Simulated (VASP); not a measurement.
Here is a VASP 6.6.1 calculation.

Contents of INCAR:

```
SYSTEM = MnPt2
  ALGO = Fast
  EDIFF = 1E-7
  ENCUT = 520
  GGA = PS
  ISIF = 2
  ISMEAR = -1
  ISPIN = 2
  LASPH = .True.
  LCHARG = .False.
  LMAXMIX = 4
  LORBIT = 11
  LREAL = .False.
  LWAVE = .False.
  MAGMOM = 0 0 4
  NBANDS = 28
  NELM = 150
  PREC = Accurate
  SIGMA = 0.05
```

KPOINTS

```
k-points
0
Gamma
  11 11 4
  0 0 0
```

File POSCAR:

```
MnPt2
1.0
    2.8584044518      0.0000000000      0.0000000000
   -1.4292022259      2.4754508696      0.0000000000
    0.0000000000      0.0000000000      6.5325040000
Pt Mn
2 1
Direct
    0.6685090000      0.3498850000      0.3152190000
    0.3449330000      0.6679780000      0.6807050000
   -0.0308400000     -0.0276150000     -0.0058460000
```

Potentials or basis: VASP PAW PBE potentials, release 64 (Pt, Mn_pv).

Launch:

```sh
$ cat potpaw_PBE.64/Pt/POTCAR potpaw_PBE.64/Mn_pv/POTCAR > POTCAR
$ mpirun -np 1 vasp_std > vasp.out
```

Estimate the pressure.

-9.1 GPa.

Estimate the net moment.

4.53 μB per cell.

What does it give for the largest force?

0.409 eV/Å.

Forces on the atoms (eV/Å):
```
Pt  -0.006 -0.155 -0.165
Pt  -0.146 -0.083 -0.130
Mn   0.152  0.239  0.295
```

Caveat: the cell differs from its parent crystal (atoms moved at random); the cell stands under tension; the PAW data sets were made with another functional, which shifts forces and pressure a little.

The PBEsol single point behind this (3 atoms in its input) took 22 min of wall time on one MPI rank of virtual AMD Turin. The host was shared with other jobs.
